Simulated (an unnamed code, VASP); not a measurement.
SiC: VASP beside the unnamed code

```
CELL_PARAMETERS angstrom
-0.01394 2.17224 2.18618
2.17224 -0.01394 2.18618
2.15830 2.15830 0.00000
ATOMIC_POSITIONS crystal
Si 0.99940 0.99940 0.00060
C 0.25060 0.25060 0.24940
```

Change from the starting cell: strained cell.

Alike in both runs: functional LDA; k mesh 10 × 10 × 10; occupations gaussian, width 0.02 eV; no spin polarisation.

The unnamed code relaxed the structure, and its values are those at the end. VASP's run is a single point on that final structure, the one shown.

|  | VASP | unnamed code |
| --- | --- | --- |
| version | VASP 6.6.1 | unnamed code |
| potentials or method | VASP PAW LDA potentials, release 64 (Si, C), cutoff 600 eV | scalar-relativistic, plane waves, PAW |
| valence electrons in the cell | 8 | 8 |

The unnamed code gave:

| Property | Result |
| --- | --- |
| gap on the k mesh at the Fermi level (eV) | 1.22 |
| least direct gap on the mesh (eV) | 4.39 |
| pressure (GPa) | -3.8 |

**Question.** What did VASP give for the same quantities?

**Answer.** gap on the k mesh at the Fermi level (eV): 1.20; least direct gap on the mesh (eV): 4.37; pressure (GPa): -3.5.

LDA's correlation is that of Perdew and Zunger in VASP and of Perdew and Wang (1992) in the unnamed code. The unnamed code's warnings: stress scf threshold loose.

How long it took:

- unnamed code: 3.6 s of wall time on 4 threads of an Arm Neoverse V2, started by `dft run input.yaml --threads 4 --pin off --max-ram 10240MiB --backend cpu --events-out ev --progress --plain --runs-dir out`.

Each run was timed once on a host shared with other jobs, which can slow it. The unnamed code's time covers its whole relaxation, of 4 steps. The unnamed code was a development build.
